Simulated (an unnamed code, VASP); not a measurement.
# Two plane-wave programs on SiC

The input INCAR:

```
ALGO = Normal
EDIFF = 1E-6
ENCUT = 520
GGA = PE
ISIF = 2
ISMEAR = 0
LASPH = T
LCHARG = F
LREAL = F
LWAVE = F
NBANDS = 26
NELM = 100
PREC = Accurate
SIGMA = 0.05
```

Contents of KPOINTS:

```
k-points
0
Gamma
  10 10 3
```

POSCAR

```
SiC
1.0
   -3.0759982064      0.0000000000      0.0000000000
   -1.5379991032     -2.6638925888      0.0000000000
   -2.3069986548     -1.3319462944     10.0960000000
Si C
4 4
Direct
    0.0064583333      0.0064583333      0.6537500000
    0.2564583333      0.2564583333      0.1537500000
    0.2147916667      0.2147916667      0.9037500000
    0.4647916667      0.4647916667      0.4037500000
   -0.0897916667     -0.0897916667      0.8462500000
    0.1602083333      0.1602083333      0.3462500000
    0.6185416667      0.6185416667      0.0962500000
    0.3685416667      0.3685416667      0.5962500000
```

Input for the unnamed code:

```yaml
crystal:
  lattice:
    - [-3.0759982064, 0.0, 0.0]
    - [-1.5379991032, -2.6638925888, 0.0]
    - [-2.3069986548, -1.3319462944, 10.096]
  atoms:
    - { symbol: Si, position: [0.0064583333, 0.0064583333, 0.65375] }
    - { symbol: Si, position: [0.2564583333, 0.2564583333, 0.15375] }
    - { symbol: Si, position: [0.2147916667, 0.2147916667, 0.90375] }
    - { symbol: Si, position: [0.4647916667, 0.4647916667, 0.40375] }
    - { symbol: C, position: [-0.0897916667, -0.0897916667, 0.84625] }
    - { symbol: C, position: [0.1602083333, 0.1602083333, 0.34625] }
    - { symbol: C, position: [0.6185416667, 0.6185416667, 0.09625] }
    - { symbol: C, position: [0.3685416667, 0.3685416667, 0.59625] }
basis:
  ecutwfc: 420
kpoints:
  mp_grid: { grid: [10, 10, 3] }
hamiltonian:
  xc: pbe
scf:
  occupations: { method: gaussian, width: 0.05 }
output:
  forces: true
  stress: true
  eigenvalues: true
```

Alike in both runs: task single point; functional PBE; k mesh 10 × 10 × 3; occupations gaussian, width 0.05 eV; no spin polarisation.

|  | VASP | unnamed code |
| --- | --- | --- |
| version | VASP 6.6.1 | unnamed code |
| potentials or method | VASP PAW PBE potentials, release 64 (Si, C) | scalar-relativistic, plane waves, PAW |
| plane-wave cutoff (eV) | 520 | 420 |
| valence electrons in the cell | 32 | 32 |

```tsv
	VASP	unnamed code	unnamed code less VASP
gap on the k mesh at the Fermi level (eV)	0.29	0.29	+0.006
least direct gap on the mesh (eV)	0.87	0.87	+0.007
pressure (GPa)	2.6	2.6	+0.04
traceless stress, the component that is largest in VASP (GPa)	4.99	4.98	-0.010
rms of the force components (eV/Å)	0.491	0.493	+0.0016
```

Atom by atom the forces differ by 0.004 eV/Å (rms over components).

Run times:

- unnamed code: 7.5 s of wall time on 2 threads of an Arm Neoverse V1, started by `dft run input.yaml --threads 2 --pin off --max-ram 5120MiB --backend cpu --events-out ev --progress --plain --runs-dir out`.

Each time is that of a single run on a host shared with other jobs, which can slow it. A time includes anything else that the run computed. The unnamed code was a development build.
